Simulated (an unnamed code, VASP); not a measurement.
**NiGe: VASP beside the unnamed code**

Contents of INCAR:

```
SYSTEM = NiGe
PREC     = Accurate       ! precision mode
ENCUT    = 520            ! plane-wave cutoff, eV
EDIFF    = 1E-6           ! SCF threshold, eV
ISMEAR   = 0              ! smearing method
SIGMA    = 0.15           ! smearing width, eV
LREAL    = .False.        ! projectors in reciprocal space
LASPH    = .True.         ! aspherical terms in the spheres
NELM     = 80             ! most SCF steps
ALGO     = Fast           ! electronic algorithm
ISIF     = 2              ! what is computed and relaxed
LWAVE    = .False.        ! write WAVECAR
LCHARG   = .False.        ! write CHGCAR
GGA      = PS             ! functional
NBANDS   = 58             ! bands
```

The input KPOINTS:

```
Automatic mesh
0
Gamma
  8 12 8
  0 0 0
```

Contents of POSCAR:

```
NiGe
1.0
    5.3107947876      0.0000000000      0.0000000000
    0.0000000000      3.4400167648      0.0000000000
    0.0000000000      0.0000000000      5.8540426488
Ni Ge
4 4
Direct
    0.9929865338      0.7500000000      0.1888713156
    0.0070134662      0.2500000000      0.8111286844
    0.5070134662      0.2500000000      0.6888713156
    0.4929865338      0.7500000000      0.3111286844
    0.8116425502      0.7500000000      0.5883967035
    0.1883574498      0.2500000000      0.4116032965
    0.6883574498      0.2500000000      0.0883967035
    0.3116425502      0.7500000000      0.9116032965
```

Input for the unnamed code:

```yaml
crystal:
  lattice:
    - [5.3107947876, 0.0, 0.0]
    - [0.0, 3.4400167648, 0.0]
    - [0.0, 0.0, 5.8540426488]
  atoms:
    - { symbol: Ni, position: [0.9929865338, 0.75, 0.1888713156] }
    - { symbol: Ni, position: [0.0070134662, 0.25, 0.8111286844] }
    - { symbol: Ni, position: [0.5070134662, 0.25, 0.6888713156] }
    - { symbol: Ni, position: [0.4929865338, 0.75, 0.3111286844] }
    - { symbol: Ge, position: [0.8116425502, 0.75, 0.5883967035] }
    - { symbol: Ge, position: [0.1883574498, 0.25, 0.4116032965] }
    - { symbol: Ge, position: [0.6883574498, 0.25, 0.0883967035] }
    - { symbol: Ge, position: [0.3116425502, 0.75, 0.9116032965] }
basis:
  ecutwfc: 420
kpoints:
  mp_grid: { grid: [8, 12, 8] }
hamiltonian:
  xc: pbesol
scf:
  occupations: { method: gaussian, width: 0.15 }
output:
  forces: true
  stress: true
  eigenvalues: true
```

Change from the starting cell: strain +0.0200 x Voigt [0, 0, 1, 0, 0, 0], atoms carried along.

Alike in both runs: task single point; functional PBEsol; k mesh 8 × 12 × 8; occupations gaussian, width 0.15 eV; no spin polarisation.

```csv
,VASP,unnamed code
version,VASP 6.6.1,unnamed code
potentials or method,"VASP PAW PBE potentials, release 64 (Ni, Ge_d)","scalar-relativistic, plane waves, PAW"
plane-wave cutoff (eV),520,420
valence electrons in the cell,96,128
```

|  | VASP | unnamed code | unnamed code less VASP |
| --- | --- | --- | --- |
| gap on the k mesh at the Fermi level (eV) | none | none | - |
| pressure (GPa) | -2.7 | -3.0 | -0.23 |
| traceless stress, the component that is largest in VASP (GPa) | -1.69 | -1.71 | -0.027 |
| rms of the force components (eV/Å) | 0.055 | 0.056 | +0.0017 |

VASP's potentials were made for PBE, not for PBEsol. Atom by atom the forces differ by 0.003 eV/Å (rms over components). A gap of «none» marks a metal or a gap that the smearing closes. The functional is the same, so the differences come from potentials, cutoffs and numerics. VASP's potentials hold 96 valence electrons a cell and the unnamed code's 128, so a difference there can come from the potentials and not from the codes.

Cost of the runs:

|  | VASP | unnamed code |
| --- | --- | --- |
| wall time | not given | 13 s |
| run on | 1 core | 2 threads |
| processor | virtual AMD Turin | AMD EPYC 9R45 (Zen 5) |
| launch command | `mpirun -np 1 vasp_std > vasp.out` | `dft run input.yaml --threads 2 --pin off --max-ram 5120MiB --backend cpu --events-out ev --progress --plain --runs-dir out` |

Each time is that of a single run on a shared host, so it is rough. A run may also have computed things that aren't shown. The unnamed code was a development build. These times show the scale of the cost.
